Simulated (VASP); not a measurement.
# GaGe3 (Pm-3m) in VASP: notebook

GaGe3 is run at these levels: PBE; tasks: relaxation of cell and atoms.

Everything below comes from runs of VASP 6.6.1. Logs are shortened: lines on timing, memory, paths and dates and some standing lists are left out, and cuts for length are marked.

### Step 1. The cell of the first run

The structure is cubic, space group Pm-3m (No. 221). Conventional cell: a = 4.264 Å, b = 4.264 Å, c = 4.264 Å, α = 90.00°, β = 90.00°, γ = 90.00°. Within 4.0 Å of Ga (site symmetry m-3m) lie 12 Ge at 3.02 Å. Ge (site symmetry 4/mmm) has 4 Ga at 3.02 Å and 8 Ge at 3.02 Å within 4.0 Å.

### Step 2. Relaxation of cell and atoms, PBE

Input file INCAR:

```
ALGO     = Normal         # electronic algorithm
EDIFF    = 1E-7           # SCF threshold, eV
EDIFFG   = -0.02          # ionic threshold
ENCUT    = 500            # plane-wave cutoff, eV
GGA      = PE             # functional
GGA_COMPAT= F            
IBRION   = 2              # ionic algorithm
ISIF     = 3              # what is computed and relaxed
ISMEAR   = 0              # smearing method
LASPH    = T              # aspherical terms in the spheres
LCHARG   = F              # write CHGCAR
LREAL    = F              # projectors in reciprocal space
LWAVE    = F              # write WAVECAR
NELM     = 120            # most SCF steps
NELMIN   = 4            
NSW      = 80             # ionic steps
PREC     = Accurate       # precision mode
SIGMA    = 0.1            # smearing width, eV
```

Input file KPOINTS:

```
k-points
0
Gamma
  5 5 5
```

Input file POSCAR:

```
GaGe3
1.0
    4.2641838935      0.0000000000      0.0000000000
    0.0000000000      4.2641838935      0.0000000000
    0.0000000000      0.0000000000      4.2641838935
Ga Ge
1 3
Direct
    0.0000000000      0.0000000000      0.0000000000
    0.0000000000      0.5000000000      0.5000000000
    0.5000000000      0.0000000000      0.5000000000
    0.5000000000      0.5000000000      0.0000000000
```

Potentials or basis: VASP PAW PBE potentials, release 64 (Ga_d, Ge_d).

Command:

```
> cat potpaw_PBE.64/Ga_d/POTCAR potpaw_PBE.64/Ge_d/POTCAR > POTCAR
> mpirun -np 1 vasp_std > vasp.out
```

OUTCAR:

```text
EDIFF = 1E-7
   EDIFFG = -0.02
   ENCUT = 500
   GGA = PE
   IBRION = 2
   ISIF = 3
   ISMEAR = 0
   LASPH = T
   LREAL = F
   NELM = 120
   NELMIN = 4
   NSW = 80
   PREC = Accurate

 ion  position               nearest neighbor table
   1  0.000  0.000  0.000-
   2  0.000  0.500  0.500-
   3  0.500  0.000  0.500-
   4  0.500  0.500  0.000-

  LATTYP: Found a simple cubic cell.
 ALAT       =     4.2641838935

  Lattice vectors:

 A1 = (   4.2641838935,   0.0000000000,   0.0000000000)
 A2 = (   0.0000000000,   4.2641838935,   0.0000000000)
 A3 = (   0.0000000000,   0.0000000000,   4.2641838935)

Analysis of symmetry for initial positions (statically):
=====================================================================
 Subroutine PRICEL returns:
 Original cell was already a primitive cell.

 Routine SETGRP: Setting up the symmetry group for a
 simple cubic supercell.

 Subroutine GETGRP returns: Found 48 space group operations
 (whereof 48 operations were pure point group operations)
 out of a pool of 48 trial point group operations.

The static configuration has the point symmetry O_h .

Analysis of symmetry for dynamics (positions and initial velocities):
=====================================================================
 Subroutine PRICEL returns:
 Original cell was already a primitive cell.

 Routine SETGRP: Setting up the symmetry group for a
 simple cubic supercell.

 Subroutine GETGRP returns: Found 48 space group operations
 (whereof 48 operations were pure point group operations)
 out of a pool of 48 trial point group operations.

The dynamic configuration has the point symmetry O_h .

 Subroutine INISYM returns: Found 48 space group operations
 (whereof 48 operations are pure point group operations),
 and found     1 'primitive' translations

----------------------------------------------------------------------------------------

                                     Primitive cell

  volume of cell :      77.5368

  direct lattice vectors                    reciprocal lattice vectors
     4.264183894  0.000000000  0.000000000     0.234511462  0.000000000  0.000000000
     0.000000000  4.264183894  0.000000000     0.000000000  0.234511462  0.000000000
     0.000000000  0.000000000  4.264183894     0.000000000  0.000000000  0.234511462

  length of vectors
     4.264183894  4.264183894  4.264183894     0.234511462  0.234511462  0.234511462

  position of ions in fractional coordinates (direct lattice)
     0.000000000  0.000000000  0.000000000
     0.000000000  0.500000000  0.500000000
     0.500000000  0.000000000  0.500000000
     0.500000000  0.500000000  0.000000000

  ion indices of the primitive-cell ions
   primitive index   ion index
                 1           1
                 2           2
                 3           3
                 4           4

----------------------------------------------------------------------------------------

 KPOINTS: k-points

Automatic generation of k-mesh.
 Grid dimensions read from file:
 generate k-points for:    5    5    5

 Generating k-lattice:

  Cartesian coordinates                     Fractional coordinates (reciprocal lattice)
     0.046902292  0.000000000  0.000000000     0.200000000  0.000000000  0.000000000
     0.000000000  0.046902292  0.000000000     0.000000000  0.200000000  0.000000000
     0.000000000  0.000000000  0.046902292     0.000000000  0.000000000  0.200000000

  Length of vectors
     0.046902292  0.046902292  0.046902292

  Shift w.r.t. Gamma in fractional coordinates (k-lattice)
     0.000000000  0.000000000  0.000000000

 Subroutine IBZKPT returns following result:
 ===========================================

 Found     10 irreducible k-points:

 Following reciprocal coordinates:
            Coordinates               Weight
  0.000000  0.000000  0.000000      1.000000
  0.200000  0.000000  0.000000      6.000000
  0.400000  0.000000  0.000000      6.000000
  0.200000  0.200000  0.000000     12.000000
  0.400000  0.200000  0.000000     24.000000
  0.400000  0.400000  0.000000     12.000000
  0.200000  0.200000  0.200000      8.000000
  0.400000  0.200000  0.200000     24.000000
  0.400000  0.400000  0.200000     24.000000
  0.400000  0.400000  0.400000      8.000000
   k-points           NKPTS =     10   k-points in BZ     NKDIM =     10   number of bands    NBANDS=     33
   number of dos      NEDOS =    301   number of ions     NIONS =      4
   total plane-waves  NPLWV =  32768
   dimension x,y,z NGX =    32 NGY =   32 NGZ =   32
   dimension x,y,z NGXF=    64 NGYF=   64 NGZF=   64
   ions per type =               1   3
   NGX,Y,Z   is equivalent  to a cutoff of  12.48, 12.48, 12.48 a.u.
   NGXF,Y,Z  is equivalent  to a cutoff of  24.95, 24.95, 24.95 a.u.
 SYSTEM =  unknown system
   PREC   = accura    normal or accurate (medium, high low for compatibility)
   ISTART =      0    job   : 0-new  1-cont  2-samecut
   ICHARG =      2    charge: 1-file 2-atom 10-const
   ISPIN  =      1    spin polarized calculation?
   LNONCOLLINEAR =      F non collinear calculations
   LSORBIT =      F    spin-orbit coupling
   LASPH  =      T    aspherical Exc in radial PAW
   ENCUT  =  500.0 eV  36.75 Ry    6.06 a.u.   7.77  7.77  7.77*2*pi/ulx,y,z
   NELM   =    120;   NELMIN=  4; NELMDL= -5     # of ELM steps
   EDIFF  = 0.1E-06   stopping-criterion for ELM
   LREAL  =      F    real-space projection
   EDIFFG = -.2E-01   stopping-criterion for IOM
   NSW    =     80    number of steps for IOM
   IBRION =      2    ionic relax: 0-MD 1-quasi-New 2-CG
   NFREE  =      1    steps in history (QN), initial steepest desc. (CG)
   ISIF   =      3    stress and relaxation
   ISYM   =      2    0-nonsym 1-usesym 2-fastsym
   POTIM  = 0.5000    time-step for ionic-motion
   TEBEG  =    0.0;   TEEND  =   0.0 temperature during run
   PSTRESS=    0.0 pullay stress
   NELECT =      55.0000    total number of electrons
   NUPDOWN=      -1.0000    fix difference up-down
   EMIN   =  10.00;   EMAX   =-10.00  energy-range for DOS
   EFERMI =   0.00;   METHOD = LEGACY
   ISMEAR =     0;   SIGMA  =   0.10  broadening in eV -4-tet -1-fermi 0-gaus
   EFERMI_NEDOS =   21; number of points for ismear=-14 and -15
   IALGO  =     38    algorithm
   IMIX   =      4    mixing-type and parameters
     AMIX     =   0.40;   BMIX     =  1.00
     AMIX_MAG =   1.60;   BMIX_MAG =  1.00
  volume/ion in A,a.u.               =      19.38       130.81
  Fermi-wavevector in a.u.,A,eV,Ry     =   1.460023  2.759044 29.003106  2.131668
  Thomas-Fermi vector in A             =   2.576522
   LORBIT       =      0    0 simple, 1 ext, 2 COOP (PROOUT), +10 PAW based schemes
   GGA     = PE    functional components
   LHFCALC =     F    Hartree Fock is set to
   AEXX    =    0.0000 exact exchange contribution
   IVDW    =     0    specifies the selected vdW correction
   LEPSILON=     F    determine dielectric tensor
   LRPA    =     F    only Hartree local field effects (RPA)
 conjugate gradient relaxation of ions
 non-spin polarized calculation
 Gauss-broadening in eV      SIGMA  =   0.10
  energy-cutoff  :      500.00
  volume of cell :       77.54
 maximum number of plane-waves:      1975
 NGX is ok and might be reduce to    32

 number of electron      54.9999942 magnetization

 Free energy of the ion-electron system (eV)
  ---------------------------------------------------
  ext. energy  EPLUGINS =         0.00000000
  ---------------------------------------------------
  free energy    TOTEN  =       -15.47684647 eV

  energy without entropy =      -15.47371272  energy(sigma->0) =      -15.47527960

 E-fermi :   6.0384     XC(G=0): -11.0920

 val. band max:        5.8826364902   @ k =   0.4000   0.2000   0.0000
 cond. band min:       6.1401444225   @ k =   0.4000   0.4000   0.0000
 fundamental gap:      0.2575079323
 Fermi energy:         6.0383650255

 k-point     1 :       0.0000    0.0000    0.0000
  band No.  band energies     occupation
      1     -18.5913      2.00000
      2     -18.5913      2.00000
      3     -18.5913      2.00000
      4     -18.5806      2.00000
      5     -18.5490      2.00000
      6     -18.5490      2.00000
[... 25 lines left out ...]
     32       9.8055      0.00000
     33       9.8055      0.00000

 k-point     2 :       0.2000    0.0000    0.0000
  band No.  band energies     occupation
      1     -18.5897      2.00000
      2     -18.5798      2.00000
      3     -18.5798      2.00000
      4     -18.5732      2.00000
      5     -18.5480      2.00000
      6     -18.5424      2.00000
[... 25 lines left out ...]
     32       9.7292      0.00000
     33       9.7292      0.00000

 k-point     3 :       0.4000    0.0000    0.0000
  band No.  band energies     occupation
      1     -18.5867      2.00000
      2     -18.5573      2.00000
      3     -18.5498      2.00000
      4     -18.5498      2.00000
      5     -18.5455      2.00000
      6     -18.5275      2.00000
[... 25 lines left out ...]
     32      10.5834      0.00000
     33      10.5834      0.00000

 k-point     4 :       0.2000    0.2000    0.0000
  band No.  band energies     occupation
      1     -18.5811      2.00000
      2     -18.5754      2.00000
      3     -18.5752      2.00000
      4     -18.5639      2.00000
      5     -18.5447      2.00000
      6     -18.5372      2.00000
[... 25 lines left out ...]
     32       8.7069      0.00000
     33      10.0380      0.00000

 k-point     5 :       0.4000    0.2000    0.0000
  band No.  band energies     occupation
      1     -18.5762      2.00000
      2     -18.5602      2.00000
      3     -18.5479      2.00000
      4     -18.5467      2.00000
      5     -18.5436      2.00000
      6     -18.5293      2.00000
[... 25 lines left out ...]
     32       9.1883      0.00000
     33       9.9144      0.00000

 k-point     6 :       0.4000    0.4000    0.0000
  band No.  band energies     occupation
      1     -18.5604      2.00000
      2     -18.5536      2.00000
      3     -18.5522      2.00000
      4     -18.5382      2.00000
      5     -18.5371      2.00000
      6     -18.5335      2.00000
[... 25 lines left out ...]
     32       8.8410      0.00000
     33      11.0658      0.00000

 k-point     7 :       0.2000    0.2000    0.2000
  band No.  band energies     occupation
      1     -18.5785      2.00000
      2     -18.5704      2.00000
      3     -18.5704      2.00000
      4     -18.5565      2.00000
      5     -18.5363      2.00000
      6     -18.5363      2.00000
[... 25 lines left out ...]
     32       9.9357      0.00000
     33      10.5369      0.00000

 k-point     8 :       0.4000    0.2000    0.2000
  band No.  band energies     occupation
      1     -18.5719      2.00000
      2     -18.5594      2.00000
      3     -18.5546      2.00000
      4     -18.5431      2.00000
      5     -18.5392      2.00000
      6     -18.5333      2.00000
[... 25 lines left out ...]
     32       9.6367      0.00000
     33      10.5354      0.00000

 k-point     9 :       0.4000    0.4000    0.2000
  band No.  band energies     occupation
      1     -18.5615      2.00000
      2     -18.5571      2.00000
      3     -18.5530      2.00000
      4     -18.5491      2.00000
      5     -18.5461      2.00000
      6     -18.5333      2.00000
[... 25 lines left out ...]
     32      11.3499      0.00000
     33      11.5020      0.00000

 k-point    10 :       0.4000    0.4000    0.4000
  band No.  band energies     occupation
      1     -18.5619      2.00000
      2     -18.5573      2.00000
      3     -18.5573      2.00000
      4     -18.5546      2.00000
      5     -18.5512      2.00000
      6     -18.5512      2.00000
[... 25 lines left out ...]
     32      12.6271      0.00000
     33      12.7330      0.00000

------------------------ aborting loop because EDIFF is reached ----------------------------------------

  FORCE on cell =-STRESS in cart. coord.  units (eV):
  Direction    XX          YY          ZZ          XY          YZ          ZX
  --------------------------------------------------------------------------------------
  -------------------------------------------------------------------------------------
  Total       -0.0243433     -0.0243433     -0.0243433      0.0000000     -0.0000000     -0.0000000
  in kB       -0.5030159     -0.5030159     -0.5030159      0.0000000     -0.0000000     -0.0000000
  external PRESSURE =      -0.5030159 kB  Pullay stress =       0.0000000 kB

 VOLUME and BASIS-vectors are now :
 -----------------------------------------------------------------------------
  energy-cutoff  :      500.00
  volume of cell :       77.54
      direct lattice vectors                 reciprocal lattice vectors
     4.264183894  0.000000000  0.000000000     0.234511462  0.000000000  0.000000000
     0.000000000  4.264183894  0.000000000     0.000000000  0.234511462  0.000000000
     0.000000000  0.000000000  4.264183894     0.000000000  0.000000000  0.234511462

 POSITION                                       TOTAL-FORCE (eV/Angst)
 -----------------------------------------------------------------------------------
      0.00000      0.00000      0.00000         0.000000      0.000000      0.000000
      0.00000      2.13209      2.13209         0.000000      0.000000      0.000000
      2.13209      0.00000      2.13209         0.000000      0.000000      0.000000
      2.13209      2.13209      0.00000         0.000000      0.000000      0.000000
 -----------------------------------------------------------------------------------
    total drift:                                0.000000     -0.000000     -0.000000

  FREE ENERGIE OF THE ION-ELECTRON SYSTEM (eV)
  ---------------------------------------------------
  free  energy   TOTEN  =       -15.4768464689 eV

  energy  without entropy=      -15.4737127233  energy(sigma->0) =      -15.47527960

 reached required accuracy - stopping structural energy minimisation
```

It took 18 s on 1 thread of Intel Xeon 8481C, shared host; peak memory 0.18 GiB.

Results:

- Free energy: -15.4768 eV
- Pressure after relaxing: -0.1 GPa
- Band gap on the k mesh: zero (an odd number of electrons rules out a gap without spin polarisation)

Final structure:
```yaml
crystal:
  lattice:
    - [4.26418, 0.00000, 0.00000]
    - [0.00000, 4.26418, 0.00000]
    - [0.00000, 0.00000, 4.26418]
  atoms:
    - { symbol: Ga, position: [0.00000, 0.00000, 0.00000] }
    - { symbol: Ge, position: [0.00000, 0.50000, 0.50000] }
    - { symbol: Ge, position: [0.50000, 0.00000, 0.50000] }
    - { symbol: Ge, position: [0.50000, 0.50000, 0.00000] }
```

Caveat: the relaxation stopped at its first step, so nothing moved; an odd number of electrons without spin polarisation forces a metal; a magnetic or distorted state may lie lower.

[end of part 1 of 2]

The gap in the log of VASP goes by the Fermi energy; the results here count the filled bands.